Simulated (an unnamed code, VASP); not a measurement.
## Al9H: VASP beside the unnamed code

```xyz
20
Lattice="5.7086 0.0000 0.0000 -1.4272 9.7033 0.0000 0.0000 0.0000 22.7903" Properties=species:S:1:pos:R:3 pbc="T T T"
Al    1.4272    0.6297    4.0000
Al    4.2815    0.6297    4.0000
Al    1.4272    3.3179    4.9960
Al    4.2815    3.3179    4.9960
Al    0.0000    5.7962    5.1952
Al    2.8543    5.7962    5.1952
Al    1.4272    8.2746    5.3944
Al    4.2815    8.2746    5.3944
Al    0.0003    1.2395    6.4001
Al    2.8546    1.2395    6.4001
Al   -0.0073    3.9228    7.5233
Al    2.8471    3.9228    7.5233
Al    1.4243    6.4014    7.6799
Al    4.2786    6.4014    7.6799
Al   -0.0084    8.8410    7.8611
Al    2.8460    8.8410    7.8611
Al    1.4323    1.7608    8.7903
Al    4.2866    1.7608    8.7903
H     3.0478    2.8099    9.2403
H     2.6621    5.4317    9.2403
```

Alike in both runs: task single point; functional PBE; k mesh 5 × 3 × 1; occupations gaussian, width 0.1 eV; no spin polarisation.

|  | VASP | unnamed code |
| --- | --- | --- |
| version | VASP 6.6.1 | unnamed code |
| potentials or method | VASP PAW PBE potentials, release 64 (Al, H) | scalar-relativistic, plane waves, PAW |
| plane-wave cutoff (eV) | 520 | 420 |
| valence electrons in the cell | 56 | 56 |

```csv
,VASP,unnamed code,unnamed code less VASP
gap on the k mesh at the Fermi level (eV),none,none,-
rms of the force components (eV/Å),0.265,0.265,+0.0003
```

Atom by atom the forces differ by 0.001 eV/Å (rms over components). A gap of «none» marks a metal or a gap that the smearing closes. With one functional, cell and mesh, what is left measures potentials, basis and numerics.

How long it took:

- unnamed code: 13 s of wall time on 1 thread of an AMD EPYC 9R45 (Zen 5), started by `dft run input.yaml --threads 1 --pin off --max-ram 3072MiB --backend cpu --events-out ev --progress --plain --runs-dir out`.

Each run was timed once on a host shared with other jobs, which can slow it. A run may also have computed things that aren't shown. The unnamed code was a development build. These times show the scale of the cost.
